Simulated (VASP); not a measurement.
# GaN (P6_3mc) in VASP: further runs

Runs on GaN. Level: r2SCAN. Tasks: single point.

Everything below comes from runs of VASP 6.6.1. Logs are shortened: lines on timing, memory, paths and dates and some standing lists are left out, and cuts for length are marked.

## 1. The cell of the first run

It takes space group P6_3mc (No. 186, hexagonal). Conventional cell: a = 3.201 Å, b = 3.201 Å, c = 5.097 Å, α = 90.00°, β = 90.00°, γ = 120.00°. Ga (site symmetry 3m) has 4 N at 1.91 to 1.96 Å within 2.5 Å. Within 2.5 Å of N (site symmetry 3m) lie 4 Ga at 1.91 to 1.96 Å.

## 2. Single point, r2SCAN

POSCAR reads:

```
GaN
1.0
    3.2014871383      0.0000000000      0.0000000000
   -1.6007435691      2.7725694091      0.0000000000
    0.0000000000      0.0000000000      5.0968883350
Ga N
2 2
Direct
    0.3333333333      0.6666666667      0.0000000000
    0.6666666667      0.3333333333      0.5000000000
    0.3333333333      0.6666666667      0.3750000000
    0.6666666667      0.3333333333      0.8750000000
```

INCAR.step1 reads:

```
PREC = Accurate
ENCUT = 660
ISMEAR = -1
SIGMA = 0.05
LREAL = False
LASPH = True
NELM = 120
NBANDS = 26
GGA = PE
ALGO = Normal
EDIFF = 1E-5
LWAVE = True
LCHARG = False
GGA_COMPAT = False
```

INCAR.step2 reads:

```
PREC = Accurate
ENCUT = 660
EDIFF = 1E-6
ISMEAR = -1
SIGMA = 0.05
LREAL = False
LASPH = True
NELM = 120
ALGO = Normal
ISIF = 2
LWAVE = False
LCHARG = False
METAGGA = R2SCAN
LMIXTAU = True
NBANDS = 26
ISTART = 1
GGA_COMPAT = False
```

KPOINTS reads:

```
regular mesh
0
Gamma
  7 7 4
```

Potentials or basis: VASP PAW PBE potentials, release 64 (Ga_d, N).

Run with:

```
> cat potpaw_PBE.64/Ga_d/POTCAR potpaw_PBE.64/N/POTCAR > POTCAR
> cp INCAR.step1 INCAR
> mpirun -np 1 vasp_std > vasp.out
> cp INCAR.step2 INCAR
> mpirun -np 1 vasp_std > vasp.out
```

OUTCAR:

```text
PREC = Accurate
   ENCUT = 660
   EDIFF = 1E-6
   ISMEAR = -1
   LREAL = False
   LASPH = True
   NELM = 120
   ISIF = 2
   METAGGA = R2SCAN
   ISTART = 1

 ion  position               nearest neighbor table
   1  0.333  0.667  0.000-   3 1.91   4 1.96   4 1.96   4 1.96
   2  0.667  0.333  0.500-   4 1.91   3 1.96   3 1.96   3 1.96
   3  0.333  0.667  0.375-   1 1.91   2 1.96   2 1.96   2 1.96
   4  0.667  0.333  0.875-   2 1.91   1 1.96   1 1.96   1 1.96

  LATTYP: Found a hexagonal cell.
 ALAT       =     3.2014871383
 C/A-ratio  =     1.5920377358

  Lattice vectors:

 A1 = (   3.2014871383,   0.0000000000,   0.0000000000)
 A2 = (  -1.6007435691,   2.7725694091,   0.0000000000)
 A3 = (   0.0000000000,   0.0000000000,   5.0968883350)

Analysis of symmetry for initial positions (statically):
=====================================================================
 Subroutine PRICEL returns:
 Original cell was already a primitive cell.

 Routine SETGRP: Setting up the symmetry group for a
 hexagonal supercell.

 Subroutine GETGRP returns: Found 12 space group operations
 (whereof  6 operations were pure point group operations)
 out of a pool of 24 trial point group operations.

The static configuration has the point symmetry C_3v.
 The point group associated with its full space group is C_6v.

Analysis of symmetry for dynamics (positions and initial velocities):
=====================================================================
 Subroutine PRICEL returns:
 Original cell was already a primitive cell.

 Routine SETGRP: Setting up the symmetry group for a
 hexagonal supercell.

 Subroutine GETGRP returns: Found 12 space group operations
 (whereof  6 operations were pure point group operations)
 out of a pool of 24 trial point group operations.

The dynamic configuration has the point symmetry C_3v.
 The point group associated with its full space group is C_6v.

 Subroutine INISYM returns: Found 12 space group operations
 (whereof  6 operations are pure point group operations),
 and found     1 'primitive' translations

----------------------------------------------------------------------------------------

                                     Primitive cell

  volume of cell :      45.2417

[... 87 lines left out ...]
   LSORBIT =      F    spin-orbit coupling
   LASPH  =      T    aspherical Exc in radial PAW
   ENCUT  =  660.0 eV  48.51 Ry    6.96 a.u.   6.71  6.71 10.68*2*pi/ulx,y,z
   NELM   =    120;   NELMIN=  2; NELMDL=  0     # of ELM steps
   EDIFF  = 0.1E-05   stopping-criterion for ELM
   LREAL  =      F    real-space projection
   EDIFFG = 0.1E-04   stopping-criterion for IOM
   NSW    =      0    number of steps for IOM
   IBRION =     -1    ionic relax: 0-MD 1-quasi-New 2-CG
   NFREE  =      0    steps in history (QN), initial steepest desc. (CG)
   ISIF   =      2    stress and relaxation
   ISYM   =      2    0-nonsym 1-usesym 2-fastsym
   POTIM  = 0.5000    time-step for ionic-motion
   TEBEG  =    0.0;   TEEND  =   0.0 temperature during run
   PSTRESS=    0.0 pullay stress
   NELECT =      36.0000    total number of electrons
   NUPDOWN=      -1.0000    fix difference up-down
   EMIN   =  10.00;   EMAX   =-10.00  energy-range for DOS
   EFERMI =   0.00;   METHOD = LEGACY
   ISMEAR =    -1;   SIGMA  =   0.05  broadening in eV -4-tet -1-fermi 0-gaus
   EFERMI_NEDOS =   21; number of points for ismear=-14 and -15
   IALGO  =     38    algorithm
   IMIX   =      4    mixing-type and parameters
     AMIX     =   0.40;   BMIX     =  1.00
     AMIX_MAG =   1.60;   BMIX_MAG =  1.00
  volume/ion in A,a.u.               =      11.31        76.33
  Fermi-wavevector in a.u.,A,eV,Ry     =   1.517036  2.866782 31.312425  2.301398
  Thomas-Fermi vector in A             =   2.626345
   LORBIT       =      0    0 simple, 1 ext, 2 COOP (PROOUT), +10 PAW based schemes
   METAGGA = R2SCAN    functional components
   LHFCALC =     F    Hartree Fock is set to
   AEXX    =    0.0000 exact exchange contribution
   IVDW    =     0    specifies the selected vdW correction
   LEPSILON=     F    determine dielectric tensor
   LRPA    =     F    only Hartree local field effects (RPA)
 non-spin polarized calculation
  energy-cutoff  :      660.00
  volume of cell :       45.24
 maximum number of plane-waves:      1785
 NGX is ok and might be reduce to    28

 number of electron      36.0000007 magnetization

 Free energy of the ion-electron system (eV)
  ---------------------------------------------------
  ext. energy  EPLUGINS =         0.00000000
  ---------------------------------------------------
  free energy    TOTEN  =       -43.79243977 eV

  energy without entropy =      -43.79243977  energy(sigma->0) =      -43.79243977

 E-fermi :   6.1446     XC(G=0): -12.6933

 val. band max:        5.1500776661   @ k =   0.0000   0.0000   0.0000
 cond. band min:       7.5644091710   @ k =   0.0000   0.0000   0.0000
 fundamental gap:      2.4143315049
 Fermi energy:         6.1445524957

 k-point     1 :       0.0000    0.0000    0.0000
  band No.  band energies     occupation
      1     -11.7040      2.00000
      2     -10.6526      2.00000
      3      -8.6785      2.00000
      4      -8.6508      2.00000
      5      -8.6508      2.00000
      6      -8.5744      2.00000
[... 685 lines left out ...]
     25      19.0618      0.00000
     26      19.0618      0.00000

------------------------ aborting loop because EDIFF is reached ----------------------------------------

  FORCE on cell =-STRESS in cart. coord.  units (eV):
  Direction    XX          YY          ZZ          XY          YZ          ZX
  --------------------------------------------------------------------------------------
  -------------------------------------------------------------------------------------
  Total       -0.3361040     -0.3361041      2.6580598     -0.0000000      0.0000000      0.0000000
  in kB      -11.9026856    -11.9026874     94.1317266     -0.0000000      0.0000000      0.0000000
  external PRESSURE =      23.4421179 kB  Pullay stress =       0.0000000 kB

 VOLUME and BASIS-vectors are now :
 -----------------------------------------------------------------------------
  energy-cutoff  :      660.00
  volume of cell :       45.24
      direct lattice vectors                 reciprocal lattice vectors
     3.201487138  0.000000000  0.000000000     0.312354839  0.180338136  0.000000000
    -1.600743569  2.772569409  0.000000000     0.000000000  0.360676273  0.000000000
     0.000000000  0.000000000  5.096888335     0.000000000  0.000000000  0.196198138

 POSITION                                       TOTAL-FORCE (eV/Angst)
 -----------------------------------------------------------------------------------
     -0.00000      1.84838      0.00000         0.000000     -0.000000     -0.400496
      1.60074      0.92419      2.54844        -0.000000      0.000000     -0.400496
     -0.00000      1.84838      1.91133        -0.000000     -0.000000      0.400496
      1.60074      0.92419      4.45978         0.000000      0.000000      0.400496
 -----------------------------------------------------------------------------------
    total drift:                                0.000001      0.000002      0.013582

  FREE ENERGIE OF THE ION-ELECTRON SYSTEM (eV)
  ---------------------------------------------------
  free  energy   TOTEN  =       -43.7924397731 eV

  energy  without entropy=      -43.7924397730  energy(sigma->0) =      -43.79243977
```

OSZICAR.step1:

```text
N       E                     dE             d eps       ncg     rms          rms(c)
DAV:   1     0.315183647338E+03    0.31518E+03   -0.20302E+04  1386   0.300E+03
DAV:   2     0.159188812955E+02   -0.29926E+03   -0.28218E+03  1280   0.557E+02
DAV:   3    -0.266059652294E+02   -0.42525E+02   -0.41729E+02  1510   0.163E+02
DAV:   4    -0.282918520710E+02   -0.16859E+01   -0.16771E+01  1448   0.344E+01
DAV:   5    -0.283324871152E+02   -0.40635E-01   -0.40594E-01  1554   0.517E+00    0.110E+01
DAV:   6    -0.241720915034E+02    0.41604E+01   -0.97613E+00  2090   0.505E+01    0.298E+00
DAV:   7    -0.242857492671E+02   -0.11366E+00   -0.15807E+00  1326   0.101E+01    0.271E+00
DAV:   8    -0.242829238799E+02    0.28254E-02   -0.15397E-01  2024   0.562E+00    0.825E-01
DAV:   9    -0.242665858332E+02    0.16338E-01   -0.55342E-02  2054   0.406E+00    0.339E-01
DAV:  10    -0.242672679459E+02   -0.68211E-03   -0.42935E-03  1316   0.544E-01    0.646E-02
DAV:  11    -0.242671783718E+02    0.89574E-04   -0.80242E-04  1778   0.529E-01    0.416E-02
DAV:  12    -0.242671846380E+02   -0.62662E-05   -0.92855E-05  1332   0.724E-02
   1 F= -.24267185E+02 E0= -.24267185E+02  d E =-.105864E-09
```

It took 2.3 min on 1 thread of Intel Xeon (Emerald Rapids), shared host; peak memory 0.21 GiB.

What came out:

| Quantity | Value |
| --- | --- |
| Free energy | -43.7924 eV |
| Pressure | 2.3 GPa |
| Largest force | 0.400 eV/Å |
| Band gap on the k mesh | 2.41 eV |

Forces on the atoms (eV/Å):
```
Ga   0.000  0.000 -0.400
Ga   0.000  0.000 -0.400
N    0.000  0.000  0.400
N    0.000  0.000  0.400
```

Stress tensor (GPa, compression positive):
```
-1.19  0.00  0.00
 0.00 -1.19  0.00
 0.00  0.00  9.41
```

Levels at points of the mesh, in eV from the valence-band top:
```
           k point  band 15  band 16  band 17  band 18  band 19  band 20  band 21  band 22
(0.00, 0.00, 0.00)    -1.17     0.00     0.00     0.00     2.41     4.66    10.16    10.43
(0.00, 0.00, 0.50)    -0.60    -0.60    -0.60    -0.60     4.73     4.73     9.36     9.36
```

Caveat: the stress differs along the axes, from -1 to 9 GPa; the PAW data sets were made with another functional, which shifts forces and pressure a little. r2SCAN opens gaps a little over a GGA but as a rule still falls short of measured ones.

## 3. Single point, r2SCAN

POSCAR reads:

```
GaN
1.0
    3.1590783417      0.0000000000      0.0000000000
   -1.5795391708      2.7358423110      0.0000000000
    0.0000000000      0.0000000000      5.2346524174
Ga N
2 2
Direct
    0.3333333333      0.6666666667      0.0000000000
    0.6666666667      0.3333333333      0.5000000000
    0.3333333333      0.6666666667      0.3750000000
    0.6666666667      0.3333333333      0.8750000000
```

INCAR.step1 reads:

```
SYSTEM = GaN
  ALGO = Normal
  EDIFF = 1E-5
  ENCUT = 660
  GGA = PE
  GGA_COMPAT = .FALSE.
  ISMEAR = -1
  LASPH = .TRUE.
  LCHARG = .FALSE.
  LREAL = .FALSE.
  LWAVE = .TRUE.
  NBANDS = 26
  NELM = 120
  PREC = Accurate
  SIGMA = 0.05
```

INCAR.step2 reads:

```
SYSTEM = GaN
  ALGO = Normal
  EDIFF = 1E-6
  ENCUT = 660
  GGA_COMPAT = .FALSE.
  ISIF = 2
  ISMEAR = -1
  ISTART = 1
  LASPH = .TRUE.
  LCHARG = .FALSE.
  LMIXTAU = .TRUE.
  LREAL = .FALSE.
  LWAVE = .FALSE.
  METAGGA = R2SCAN
  NBANDS = 26
  NELM = 120
  PREC = Accurate
  SIGMA = 0.05
```

KPOINTS reads:

```
k-points
0
G
  7 7 4
  0 0 0
```

Potentials or basis: VASP PAW PBE potentials, release 64 (Ga_d, N).

Run with:

```
> cat potpaw_PBE.64/Ga_d/POTCAR potpaw_PBE.64/N/POTCAR > POTCAR
> cp INCAR.step1 INCAR
> mpirun -np 1 vasp_std > vasp.out
> cp INCAR.step2 INCAR
> mpirun -np 1 vasp_std > vasp.out
```

It took 6.8 min on 1 thread of Intel Xeon 8481C, shared host; peak memory 0.21 GiB.

The run converged. Its results:

```
Free energy            : -43.8092 eV
Pressure               : 2.2 GPa
Largest force          : 0.072 eV/Å
Band gap on the k mesh : 2.31 eV
```

Forces in eV/Å, atoms in the order of the input:
```
Ga   0.000  0.000  0.072
Ga   0.000  0.000  0.072
N    0.000  0.000 -0.072
N    0.000  0.000 -0.072
```

Stress tensor (GPa, compression positive):
```
 4.19  0.00  0.00
 0.00  4.19  0.00
 0.00  0.00 -1.82
```

Levels at points of the mesh, in eV from the valence-band top:
```csv
k point,band 15,band 16,band 17,band 18,band 19,band 20,band 21,band 22
"(0.00, 0.00, 0.00)",-1.02,-0.13,0.00,0.00,2.31,5.01,9.83,10.75
"(0.00, 0.00, 0.50)",-0.52,-0.52,-0.52,-0.52,4.83,4.83,9.10,9.10
```

Caveat: the stress differs along the axes, from -2 to 4 GPa; the PAW data sets were made with another functional, which shifts forces and pressure a little. r2SCAN opens gaps a little over a GGA but as a rule still falls short of measured ones.

## 4. Single point, r2SCAN

POSCAR reads:

```
GaN
1.0
    3.1386966237      0.0000000000      0.0000000000
   -1.5693483118      2.7181912240      0.0000000000
    0.0000000000      0.0000000000      5.3028575560
Ga N
2 2
Direct
    0.3333333333      0.6666666667      0.0000000000
    0.6666666667      0.3333333333      0.5000000000
    0.3333333333      0.6666666667      0.3750000000
    0.6666666667      0.3333333333      0.8750000000
```

INCAR.step1 reads:

```
SYSTEM = GaN
ALGO     = Normal         ! electronic algorithm
EDIFF    = 1E-5           ! SCF threshold, eV
ENCUT    = 660            ! plane-wave cutoff, eV
GGA      = PE             ! functional
GGA_COMPAT= .False.      
ISMEAR   = -1             ! smearing method
LASPH    = .True.         ! aspherical terms in the spheres
LCHARG   = .False.        ! write CHGCAR
LREAL    = .False.        ! projectors in reciprocal space
LWAVE    = .True.         ! write WAVECAR
NBANDS   = 26             ! bands
NELM     = 120            ! most SCF steps
PREC     = Accurate       ! precision mode
SIGMA    = 0.05           ! smearing width, eV
```

INCAR.step2 reads:

```
SYSTEM = GaN
ALGO     = Normal         ! electronic algorithm
EDIFF    = 1E-6           ! SCF threshold, eV
ENCUT    = 660            ! plane-wave cutoff, eV
GGA_COMPAT= .False.      
ISIF     = 2              ! what is computed and relaxed
ISMEAR   = -1             ! smearing method
ISTART   = 1            
LASPH    = .True.         ! aspherical terms in the spheres
LCHARG   = .False.        ! write CHGCAR
LMIXTAU  = .True.       
LREAL    = .False.        ! projectors in reciprocal space
LWAVE    = .False.        ! write WAVECAR
METAGGA  = R2SCAN         ! meta-GGA
NBANDS   = 26             ! bands
NELM     = 120            ! most SCF steps
PREC     = Accurate       ! precision mode
SIGMA    = 0.05           ! smearing width, eV
```

KPOINTS reads:

```
k-points
0
Gamma
  7 7 4
  0 0 0
```

Run with:

```
> cat potpaw_PBE.64/Ga_d/POTCAR potpaw_PBE.64/N/POTCAR > POTCAR
> cp INCAR.step1 INCAR
> mpirun -np 1 vasp_std > vasp.out
> cp INCAR.step2 INCAR
> mpirun -np 1 vasp_std > vasp.out
```

Run time: 3.2 min. Hardware: 1 thread of Intel Xeon 8481C, shared host; peak memory 0.21 GiB.

The run converged. Its results:

| Item | Value |
| --- | --- |
| Free energy | -43.7731 eV |
| Pressure | 2.4 GPa |
| Largest force | 0.241 eV/Å |
| Band gap on the k mesh | 2.23 eV |

Forces in eV/Å, atoms in the order of the input:
```
Ga   0.000  0.000  0.241
Ga   0.000  0.000  0.241
N    0.000  0.000 -0.241
N    0.000  0.000 -0.241
```

Stress tensor (GPa, compression positive):
```
 7.02  0.00  0.00
 0.00  7.02  0.00
 0.00  0.00 -6.75
```

Levels at points of the mesh, in eV from the valence-band top:
| k point | band 16 | band 17 | band 18 | band 19 | band 20 | band 21 |
| --- | --- | --- | --- | --- | --- | --- |
| (0.00, 0.00, 0.00) | -0.21 | 0.00 | 0.00 | 2.23 | 5.17 | 9.66 |
| (0.00, 0.00, 0.50) | -0.49 | -0.49 | -0.49 | 4.87 | 4.87 | 8.98 |

Caveat: the stress differs along the axes, from -7 to 7 GPa; the PAW data sets were made with another functional, which shifts forces and pressure a little.

## 5. Summary

```tsv
cell	gap on the mesh (eV)	pressure (GPa)	largest force (eV/Å)
a = 3.201, b = 3.201, c = 5.097 Å, angles 90.0, 90.0, 120.0°, 4 atoms	2.41	2.3	0.40
a = 3.159, b = 3.159, c = 5.235 Å, angles 90.0, 90.0, 120.0°, 4 atoms	2.31	2.2	0.07
a = 3.139, b = 3.139, c = 5.303 Å, angles 90.0, 90.0, 120.0°, 4 atoms	2.23	2.4	0.24
```

Alike in all rows: task single point; level r2SCAN; potentials or basis VASP PAW PBE potentials, release 64 (Ga_d, N); no spin polarisation; k mesh 7 × 7 × 4; cutoff (eV) 660; smearing fermi-dirac 0.05 eV.

Caveats: the PAW data sets were made with another functional, which shifts forces and pressure a little; the stress differs along the axes, from -1 to 9 GPa (at least some runs); the stress differs along the axes, from -2 to 4 GPa (at least some runs); the stress differs along the axes, from -7 to 7 GPa (at least some runs).

Absolute energies hang on the potentials; compare differences alone.
